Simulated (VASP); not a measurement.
# MnO2 (Pnnm) in VASP: notebook

Runs on MnO2. Level: PBE. Tasks: single point.

All numbers are computed with VASP 6.6.1; they aren't measurements. Logs are shortened: lines on timing, memory, paths and dates and some standing lists are left out, and cuts for length are marked.

## Step 1: The cell of the first run

The typed cell holds 6 atoms: a = 4.443 Å, b = 4.447 Å, c = 2.721 Å, α = 90.00°, β = 90.00°, γ = 90.00°.

## Step 2: Single point, PBE

INCAR reads:

```
SYSTEM = MnO2
ALGO = Normal ; EDIFF = 1E-7
ENCUT = 520 ; GGA = PE
ISIF = 2 ; ISMEAR = 0
LASPH = .TRUE. ; LCHARG = .TRUE.
LELF = .TRUE. ; LREAL = .FALSE.
LVHAR = .TRUE. ; LWAVE = .FALSE.
NBANDS = 34 ; NELM = 100
PREC = Accurate ; SIGMA = 0.01
```

KPOINTS reads:

```
k-points
0
G
  8 8 12
  0 0 0
```

POSCAR reads:

```
MnO2
1.0
    4.4425383244      0.0000000000      0.0000000000
    0.0000000000      4.4467940195      0.0000000000
    0.0000000000      0.0000000000      2.7208137590
Mn O
2 4
Direct
    0.0000000000      0.0000000000      0.0000000000
    0.5000000000      0.5000000000      0.5000000000
    0.7950024290      0.2043093617      0.5000000000
    0.7049975710      0.7043093617      0.0000000000
    0.2950024290      0.2956906383      0.0000000000
    0.2049975710      0.7956906383      0.5000000000
```

Potentials or basis: VASP PAW PBE potentials, release 64 (Mn_pv, O).

Run with:

```sh
$ cat potpaw_PBE.64/Mn_pv/POTCAR potpaw_PBE.64/O/POTCAR > POTCAR
$ mpirun -np 1 vasp_std > vasp.out
```

OUTCAR:

```text
SYSTEM = MnO2
   EDIFF = 1E-7
   ENCUT = 520
   GGA = PE
   ISIF = 2
   ISMEAR = 0
   LASPH = .TRUE.
   LREAL = .FALSE.
   NELM = 100
   PREC = Accurate

 ion  position               nearest neighbor table
   1  0.000  0.000  0.000-   4 1.86   5 1.86   3 1.87   6 1.87   3 1.87   6 1.87
   2  0.500  0.500  0.500-   3 1.86   6 1.86   5 1.87   4 1.87   4 1.87   5 1.87
   3  0.795  0.204  0.500-   2 1.86   1 1.87   1 1.87
   4  0.705  0.704  0.000-   1 1.86   2 1.87   2 1.87
   5  0.295  0.296  0.000-   1 1.86   2 1.87   2 1.87
   6  0.205  0.796  0.500-   2 1.86   1 1.87   1 1.87

  LATTYP: Found a simple orthorhombic cell.
 ALAT       =     2.7208137590
 B/A-ratio  =     1.6327976546
 C/A-ratio  =     1.6343617805

  Lattice vectors:

 A1 = (   0.0000000000,   0.0000000000,   2.7208137590)
 A2 = (   4.4425383244,   0.0000000000,   0.0000000000)
 A3 = (   0.0000000000,   4.4467940195,   0.0000000000)

Analysis of symmetry for initial positions (statically):
=====================================================================
 Subroutine PRICEL returns:
 Original cell was already a primitive cell.

 Routine SETGRP: Setting up the symmetry group for a
 simple orthorhombic supercell.

 Subroutine GETGRP returns: Found  8 space group operations
 (whereof  4 operations were pure point group operations)
 out of a pool of  8 trial point group operations.

The static configuration has the point symmetry C_2h.
 The point group associated with its full space group is D_2h.

Analysis of symmetry for dynamics (positions and initial velocities):
=====================================================================
 Subroutine PRICEL returns:
 Original cell was already a primitive cell.

 Routine SETGRP: Setting up the symmetry group for a
 simple orthorhombic supercell.

 Subroutine GETGRP returns: Found  8 space group operations
 (whereof  4 operations were pure point group operations)
 out of a pool of  8 trial point group operations.

The dynamic configuration has the point symmetry C_2h.
 The point group associated with its full space group is D_2h.

 Subroutine INISYM returns: Found  8 space group operations
 (whereof  4 operations are pure point group operations),
 and found     1 'primitive' translations

----------------------------------------------------------------------------------------

                                     Primitive cell

  volume of cell :      53.7498

  direct lattice vectors                    reciprocal lattice vectors
     4.442538324  0.000000000  0.000000000     0.225096539  0.000000000  0.000000000
     0.000000000  4.446794020  0.000000000     0.000000000  0.224881116  0.000000000
     0.000000000  0.000000000  2.720813759     0.000000000  0.000000000  0.367537101

  length of vectors
     4.442538324  4.446794020  2.720813759     0.225096539  0.224881116  0.367537101

  position of ions in fractional coordinates (direct lattice)
     0.000000000  0.000000000  0.000000000
     0.500000000  0.500000000  0.500000000
     0.795002429  0.204309362  0.500000000
     0.704997571  0.704309362  0.000000000
     0.295002429  0.295690638  0.000000000
     0.204997571  0.795690638  0.500000000

  ion indices of the primitive-cell ions
   primitive index   ion index
                 1           1
                 2           2
                 3           3
                 4           4
                 5           5
                 6           6

----------------------------------------------------------------------------------------

 KPOINTS: k-points

Automatic generation of k-mesh.
 Grid dimensions read from file:
 generate k-points for:    8    8   12

 Generating k-lattice:

  Cartesian coordinates                     Fractional coordinates (reciprocal lattice)
     0.028137067  0.000000000  0.000000000     0.125000000  0.000000000  0.000000000
     0.000000000  0.028110139  0.000000000     0.000000000  0.125000000  0.000000000
     0.000000000  0.000000000  0.030628092     0.000000000  0.000000000  0.083333333

  Length of vectors
     0.028137067  0.028110139  0.030628092

  Shift w.r.t. Gamma in fractional coordinates (k-lattice)
     0.000000000  0.000000000  0.000000000

 Subroutine IBZKPT returns following result:
 ===========================================

 Found    175 irreducible k-points:

 Following reciprocal coordinates:
            Coordinates               Weight
  0.000000  0.000000  0.000000      1.000000
  0.125000  0.000000  0.000000      2.000000
  0.250000  0.000000  0.000000      2.000000
  0.375000  0.000000  0.000000      2.000000
  0.500000  0.000000  0.000000      1.000000
  0.000000  0.125000  0.000000      2.000000
[... 16 lines left out ...]
  0.250000  0.500000  0.000000      2.000000
  0.375000  0.500000  0.000000      2.000000
 [... further k-points ...]
   k-points           NKPTS =    175   k-points in BZ     NKDIM =    175   number of bands    NBANDS=     34
   number of dos      NEDOS =    301   number of ions     NIONS =      6
   total plane-waves  NPLWV =  25920
   dimension x,y,z NGX =    36 NGY =   36 NGZ =   20
   dimension x,y,z NGXF=    72 NGYF=   72 NGZF=   40
   ions per type =               2   4
   NGX,Y,Z   is equivalent  to a cutoff of  13.47, 13.46, 12.22 a.u.
   NGXF,Y,Z  is equivalent  to a cutoff of  26.94, 26.92, 24.44 a.u.
 SYSTEM =  MnO2
   PREC   = accura    normal or accurate (medium, high low for compatibility)
   ISTART =      0    job   : 0-new  1-cont  2-samecut
   ICHARG =      2    charge: 1-file 2-atom 10-const
   ISPIN  =      1    spin polarized calculation?
   LNONCOLLINEAR =      F non collinear calculations
   LSORBIT =      F    spin-orbit coupling
   LASPH  =      T    aspherical Exc in radial PAW
   ENCUT  =  520.0 eV  38.22 Ry    6.18 a.u.   8.26  8.27  5.06*2*pi/ulx,y,z
   NELM   =    100;   NELMIN=  2; NELMDL= -5     # of ELM steps
   EDIFF  = 0.1E-06   stopping-criterion for ELM
   LREAL  =      F    real-space projection
   EDIFFG = 0.1E-05   stopping-criterion for IOM
   NSW    =      0    number of steps for IOM
   IBRION =     -1    ionic relax: 0-MD 1-quasi-New 2-CG
   NFREE  =      0    steps in history (QN), initial steepest desc. (CG)
   ISIF   =      2    stress and relaxation
   ISYM   =      2    0-nonsym 1-usesym 2-fastsym
   POTIM  = 0.5000    time-step for ionic-motion
   TEBEG  =    0.0;   TEEND  =   0.0 temperature during run
   PSTRESS=    0.0 pullay stress
   NELECT =      50.0000    total number of electrons
   NUPDOWN=      -1.0000    fix difference up-down
   EMIN   =  10.00;   EMAX   =-10.00  energy-range for DOS
   EFERMI =   0.00;   METHOD = LEGACY
   ISMEAR =     0;   SIGMA  =   0.01  broadening in eV -4-tet -1-fermi 0-gaus
   EFERMI_NEDOS =   21; number of points for ismear=-14 and -15
   IALGO  =     38    algorithm
   IMIX   =      4    mixing-type and parameters
     AMIX     =   0.40;   BMIX     =  1.00
     AMIX_MAG =   1.60;   BMIX_MAG =  1.00
  volume/ion in A,a.u.               =       8.96        60.45
  Fermi-wavevector in a.u.,A,eV,Ry     =   1.598107  3.019984 34.748541  2.553946
  Thomas-Fermi vector in A             =   2.695608
   LORBIT       =      0    0 simple, 1 ext, 2 COOP (PROOUT), +10 PAW based schemes
   GGA     = PE    functional components
   LHFCALC =     F    Hartree Fock is set to
   AEXX    =    0.0000 exact exchange contribution
   IVDW    =     0    specifies the selected vdW correction
   LEPSILON=     F    determine dielectric tensor
   LRPA    =     F    only Hartree local field effects (RPA)
 non-spin polarized calculation
 Gauss-broadening in eV      SIGMA  =   0.01
  energy-cutoff  :      520.00
  volume of cell :       53.75
 maximum number of plane-waves:      1470
 NGX is ok and might be reduce to    36
   NGX = 17   NGY = 17   NGZ = 11

 number of electron      49.9999999 magnetization

 Free energy of the ion-electron system (eV)
  ---------------------------------------------------
  ext. energy  EPLUGINS =         0.00000000
  ---------------------------------------------------
  free energy    TOTEN  =       -46.50227422 eV

  energy without entropy =      -46.50185906  energy(sigma->0) =      -46.50206664

 E-fermi :   5.8439     XC(G=0): -12.2394

 val. band max:        5.8436428420   @ k =   0.0000   0.2500   0.2500
 cond. band min:       5.8487025008   @ k =   0.5000   0.2500   0.3333
 fundamental gap:      0.0050596588
 Fermi energy:         5.8438844416

 k-point     1 :       0.0000    0.0000    0.0000
  band No.  band energies     occupation
      1     -43.2490      2.00000
      2     -43.2484      2.00000
      3     -43.2158      2.00000
      4     -43.2151      2.00000
      5     -43.0619      2.00000
      6     -43.0535      2.00000
[... 26 lines left out ...]
     33      13.9266      0.00000
     34      17.4900      0.00000

 k-point     2 :       0.1250    0.0000    0.0000
  band No.  band energies     occupation
      1     -43.2478      2.00000
      2     -43.2471      2.00000
      3     -43.2171      2.00000
      4     -43.2163      2.00000
      5     -43.0615      2.00000
      6     -43.0538      2.00000
[... 26 lines left out ...]
     33      14.1423      0.00000
     34      17.4803      0.00000

 k-point     3 :       0.2500    0.0000    0.0000
  band No.  band energies     occupation
      1     -43.2444      2.00000
      2     -43.2435      2.00000
      3     -43.2208      2.00000
      4     -43.2199      2.00000
      5     -43.0606      2.00000
      6     -43.0547      2.00000
[... 26 lines left out ...]
     33      14.7198      0.00000
     34      17.3625      0.00000

 k-point     4 :       0.3750    0.0000    0.0000
  band No.  band energies     occupation
      1     -43.2392      2.00000
      2     -43.2382      2.00000
      3     -43.2263      2.00000
      4     -43.2252      2.00000
      5     -43.0593      2.00000
      6     -43.0561      2.00000
[... 26 lines left out ...]
     33      15.5014      0.00000
     34      16.9771      0.00000

 k-point     5 :       0.5000    0.0000    0.0000
  band No.  band energies     occupation
      1     -43.2335      2.00000
      2     -43.2335      2.00000
      3     -43.2310      2.00000
      4     -43.2310      2.00000
      5     -43.0577      2.00000
      6     -43.0577      2.00000
[... 621 lines left out ...]
 k-point    22 :       0.1250    0.5000    0.0000
  band No.  band energies     occupation
      1     -43.2396      2.00000
      2     -43.2396      2.00000
      3     -43.2249      2.00000
      4     -43.2249      2.00000
      5     -43.0577      2.00000
      6     -43.0577      2.00000
[... 26 lines left out ...]
     33      16.4536      0.00000
     34      16.4536      0.00000

 k-point    23 :       0.2500    0.5000    0.0000
  band No.  band energies     occupation
      1     -43.2458      2.00000
      2     -43.2458      2.00000
      3     -43.2188      2.00000
      4     -43.2188      2.00000
      5     -43.0577      2.00000
      6     -43.0577      2.00000
[... 26 lines left out ...]
     33      16.8304      0.00000
     34      16.8304      0.00000

 k-point    24 :       0.3750    0.5000    0.0000
  band No.  band energies     occupation
      1     -43.2499      2.00000
      2     -43.2499      2.00000
      3     -43.2148      2.00000
      4     -43.2148      2.00000
      5     -43.0577      2.00000
      6     -43.0577      2.00000
[... 26 lines left out ...]
     33      17.2968      0.00000
     34      17.2968      0.00000

 [... further k-points ...]

------------------------ aborting loop because EDIFF is reached ----------------------------------------

  FORCE on cell =-STRESS in cart. coord.  units (eV):
  Direction    XX          YY          ZZ          XY          YZ          ZX
  --------------------------------------------------------------------------------------
  -------------------------------------------------------------------------------------
  Total        0.3652625      0.3452308      0.4505305     -0.0000000      0.0000000      0.0000000
  in kB       10.8877637     10.2906580     13.4294351     -0.0000000      0.0000000      0.0000000
  external PRESSURE =      11.5359523 kB  Pullay stress =       0.0000000 kB

 VOLUME and BASIS-vectors are now :
 -----------------------------------------------------------------------------
  energy-cutoff  :      520.00
  volume of cell :       53.75
      direct lattice vectors                 reciprocal lattice vectors
     4.442538324  0.000000000  0.000000000     0.225096539  0.000000000  0.000000000
     0.000000000  4.446794020  0.000000000     0.000000000  0.224881116  0.000000000
     0.000000000  0.000000000  2.720813759     0.000000000  0.000000000  0.367537101

 POSITION                                       TOTAL-FORCE (eV/Angst)
 -----------------------------------------------------------------------------------
      0.00000      0.00000      0.00000         0.000000     -0.000000      0.000000
      2.22127      2.22340      1.36041         0.000000     -0.000000      0.000000
      3.53183      0.90852      1.36041        -0.014109      0.014444      0.000000
      3.13198      3.13192      0.00000         0.014109      0.014444     -0.000000
      1.31056      1.31488      0.00000        -0.014109     -0.014444      0.000000
      0.91071      3.53827      1.36041         0.014109     -0.014444      0.000000
 -----------------------------------------------------------------------------------
    total drift:                                0.000000      0.000000      0.000000

  FREE ENERGIE OF THE ION-ELECTRON SYSTEM (eV)
  ---------------------------------------------------
  free  energy   TOTEN  =       -46.5022742153 eV

  energy  without entropy=      -46.5018590638  energy(sigma->0) =      -46.50206664
```

It took 4 min on 1 thread of Intel Xeon Platinum 8488C (Sapphire Rapids), shared host; peak memory 0.35 GiB.

Results:

```
Free energy            : -46.5023 eV
Pressure               : 1.2 GPa
Largest force          : 0.020 eV/Å
Band gap on the k mesh : zero (bands 25 and 26 overlap by 0.97 eV)
```

Forces on the atoms (eV/Å):
```
Mn   0.000  0.000  0.000
Mn   0.000  0.000  0.000
O   -0.014  0.014  0.000
O    0.014  0.014  0.000
O   -0.014 -0.014  0.000
O    0.014 -0.014  0.000
```

Stress tensor (GPa, compression positive):
```
1.09 0.00 0.00
0.00 1.03 0.00
0.00 0.00 1.34
```

Caveat: the run has no spin polarisation; semilocal functionals often make such compounds metallic where correlation or magnetic order opens a gap, which also shifts bond lengths.

(Continued in part 2 of 2.)
